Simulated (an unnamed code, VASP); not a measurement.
**Sn2As3 in VASP and in the unnamed code**

The input INCAR:

```
SYSTEM = Sn2As3
PREC = Accurate
ENCUT = 520
EDIFF = 1E-6
ISMEAR = 0
SIGMA = 0.1
LREAL = .FALSE.
LASPH = .TRUE.
NELM = 60
ALGO = Normal
ISIF = 2
LWAVE = .FALSE.
LCHARG = .TRUE.
GGA = PE
LELF = .TRUE.
LVHAR = .TRUE.
NBANDS = 54
```

Contents of KPOINTS:

```
Automatic mesh
0
G
  2 2 4
  0 0 0
```

Contents of POSCAR:

```
Sn2As3
1.0
    8.1147813078      0.0000000000      0.0000000000
    0.0000000000      8.1147813078      0.0000000000
    0.0000000000      0.0000000000      4.0767141908
Sn As
4 6
Direct
    0.3800000000      0.8800000000      0.0000000000
    0.1200000000      0.3800000000      0.0000000000
    0.6200000000      0.1200000000      0.0000000000
    0.8800000000      0.6200000000      0.0000000000
    0.0000000000      0.0000000000      0.0000000000
    0.5000000000      0.5000000000      0.0000000000
    0.1800000000      0.6800000000      0.5000000000
    0.3200000000      0.1800000000      0.5000000000
    0.8200000000      0.3200000000      0.5000000000
    0.6800000000      0.8200000000      0.5000000000
```

Input for the unnamed code:

```yaml
crystal:
  lattice:
    - [8.1147813078, 0.0, 0.0]
    - [0.0, 8.1147813078, 0.0]
    - [0.0, 0.0, 4.0767141908]
  atoms:
    - { symbol: Sn, position: [0.38, 0.88, 0.0] }
    - { symbol: Sn, position: [0.12, 0.38, 0.0] }
    - { symbol: Sn, position: [0.62, 0.12, 0.0] }
    - { symbol: Sn, position: [0.88, 0.62, 0.0] }
    - { symbol: As, position: [0.0, 0.0, 0.0] }
    - { symbol: As, position: [0.5, 0.5, 0.0] }
    - { symbol: As, position: [0.18, 0.68, 0.5] }
    - { symbol: As, position: [0.32, 0.18, 0.5] }
    - { symbol: As, position: [0.82, 0.32, 0.5] }
    - { symbol: As, position: [0.68, 0.82, 0.5] }
basis:
  ecutwfc: 420
kpoints:
  mp_grid: { grid: [2, 2, 4] }
hamiltonian:
  xc: pbe
scf:
  occupations: { method: gaussian, width: 0.1 }
  lower_state_search: "off"
output:
  forces: true
  stress: true
  eigenvalues: true
```

Alike in both runs: task single point; functional PBE; k mesh 2 × 2 × 4; occupations gaussian, width 0.1 eV; no spin polarisation.

|  | VASP | unnamed code |
| --- | --- | --- |
| version | VASP 6.6.1 | unnamed code |
| potentials or method | VASP PAW PBE potentials, release 64 (Sn_d, As) | scalar-relativistic, plane waves, PAW |
| plane-wave cutoff (eV) | 520 | 420 |
| valence electrons in the cell | 86 | 146 |

```csv
,VASP,unnamed code,unnamed code less VASP
gap on the k mesh at the Fermi level (eV),none,none,-
pressure (GPa),-5.0,-5.0,+0.02
"traceless stress, the component that is largest in VASP (GPa)",-1.70,-1.70,-0.002
rms of the force components (eV/Å),0.725,0.726,+0.0010
```

Atom by atom the forces differ by 0.001 eV/Å (rms over components). A gap of «none» marks a metal or a gap that the smearing closes. VASP's potentials hold 86 valence electrons a cell and the unnamed code's 146, so a difference there can come from the potentials and not from the codes.

The k mesh is coarse, so the values compare programs but aren't converged.

How long it took:

|  | VASP | unnamed code |
| --- | --- | --- |
| wall time | not given | 16 s |
| run on | 1 core | 1 thread |
| processor | Intel Xeon 6975P-C (Granite Rapids) | Arm Neoverse V1 |
| launch command | `mpirun -np 1 vasp_std > vasp.out` | `dft run input.yaml --threads 1 --pin off --max-ram 2560MiB --backend cpu --events-out ev --progress --plain --runs-dir out` |

Each run was timed once on a host shared with other jobs, which can slow it. A run may also have computed things that aren't shown. The unnamed code was a development build.
